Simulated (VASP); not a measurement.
Here is a VASP 6.6.1 calculation.

File INCAR:

```
SYSTEM = Au2S2O
PREC = Accurate
ENCUT = 600
EDIFF = 1E-7
ISMEAR = 0
SIGMA = 0.15
LREAL = .False.
LASPH = .True.
NELM = 120
ALGO = Normal
ISIF = 3
LWAVE = .False.
LCHARG = .False.
GGA = PE
IBRION = 2
NSW = 36
EDIFFG = -0.08
GGA_COMPAT = .False.
NELMIN = 4
```

The input KPOINTS:

```
Automatic mesh
0
Gamma
  3 3 3
  0 0 0
```

File POSCAR:

```
Au2S2O
1.0
   -2.2307998000      2.8764049400      4.1921249400
    2.2307998000     -2.8764049400      4.1921249400
    2.2307998000      2.8764049400     -4.1921249400
S Au O
2 2 1
Direct
    0.7022091800      0.2022091800      0.5000000000
    0.2977908200      0.7977908200      0.5000000000
    0.7311915800      0.5000000000      0.2311915800
    0.2688084200      0.5000000000      0.7688084200
    0.0000000000      0.0000000000      0.0000000000
```

Potentials or basis: VASP PAW PBE potentials, release 64 (S, Au, O).

Run with:

```console
$ cat potpaw_PBE.64/S/POTCAR potpaw_PBE.64/Au/POTCAR potpaw_PBE.64/O/POTCAR > POTCAR
$ mpirun -np 1 vasp_std > vasp.out
```

Problem. Estimate the band gap on the k mesh.

Solution. Zero (bands 20 and 21 overlap by 0.22 eV).

Problem. Predict the relaxed volume.

Solution. 15.73 Å³/atom.

Problem. Estimate the space group after relaxing (to 0.1 Å).

Solution. Immm (No. 71).

Stress tensor (GPa, compression positive):
```
0.22 0.00 0.00
0.00 0.23 0.00
0.00 0.00 0.14
```

Caveat: the k points lie up to 0.67 Å⁻¹ apart in the final cell; the volume moved by over 15 % at a fixed basis, so the end points are rough; spin-orbit coupling is left out, which moves the levels of the heavy elements.

Run time: the PBE cell relaxation behind this (5 atoms in its input) took 8.9 min on one MPI rank of Intel Xeon (Emerald Rapids). The host was shared with other jobs, which can slow a run.
